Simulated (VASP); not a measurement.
The system is Zn2BF.

```
Zn B F
1.0
     3.89711    0.00000    0.00000
    -1.94856    3.37500    0.00000
     0.00000    0.00000    3.64370
Zn B F
2 1 1
Direct
  0.33333 0.66667 0.00000
  0.66667 0.33333 0.00000
  0.00000 0.00000 0.50000
  0.00000 0.00000 0.00000
```

The cell was generated, and may not be a known phase.

| Quantity | Value |
| --- | --- |
| Program | VASP 6.6.1 |
| Task | relaxation of cell and atoms |
| Functional | PBE |
| Potentials or basis | VASP PAW PBE potentials, release 64 (Zn, B, F) |
| Cutoff | 600 eV |
| k mesh | 4 × 4 × 4 |
| Occupations | gaussian, width 0.15 eV |
| Spin | no spin polarisation |

At the start: pressure 38.0 GPa; volume 11.98 Å³/atom.

How do energy, volume and symmetry change on relaxing?

Over 11 steps the energy falls by 563.8 meV/atom and the volume is 17.09 Å³/atom (+42.6 %); space group P6/mmm (No. 191, to 0.1 Å) before and after.

The path:
```tsv
step	energy change (eV)	largest force (eV/Å)	pressure (GPa)	volume (Å³)
1	0.0000	0.0000	37.96	47.92
2	-2.1280	0.0000	0.57	70.24
3	-2.1350	0.0000	-0.12	71.48
4	-2.1323	0.0000	-1.39	73.99
5	-2.1366	0.0000	-0.68	72.55
6	-2.1664	0.0000	-0.55	71.90
7	-2.2317	0.0000	-0.19	69.82
8	-2.0990	0.0000	3.31	65.01
9	-2.2498	0.0000	0.03	68.94
10	-2.2479	0.0000	1.05	67.55
11	-2.2552	0.0000	0.40	68.35
```

Final structure:
```
CELL_PARAMETERS angstrom
4.75687 0.00000 0.00000
-2.37843 4.11957 0.00000
0.00000 0.00000 3.48816
ATOMIC_POSITIONS crystal
Zn 0.33333 0.66667 0.00000
Zn 0.66667 0.33333 0.00000
B 0.00000 0.00000 0.50000
F 0.00000 0.00000 0.00000
```

Caveat: the k points lie up to 0.45 Å⁻¹ apart in the final cell, too coarse for converged energies and pressures of a metal; the volume moved by over 15 % at a fixed basis, so the end points are rough.

Timing: the PBE cell relaxation behind this (4 atoms in its input) took 3 min of wall time on one MPI rank of Intel Xeon 8481C. The command was `mpirun -np 1 vasp_std > vasp.out`. The host was shared with other jobs.
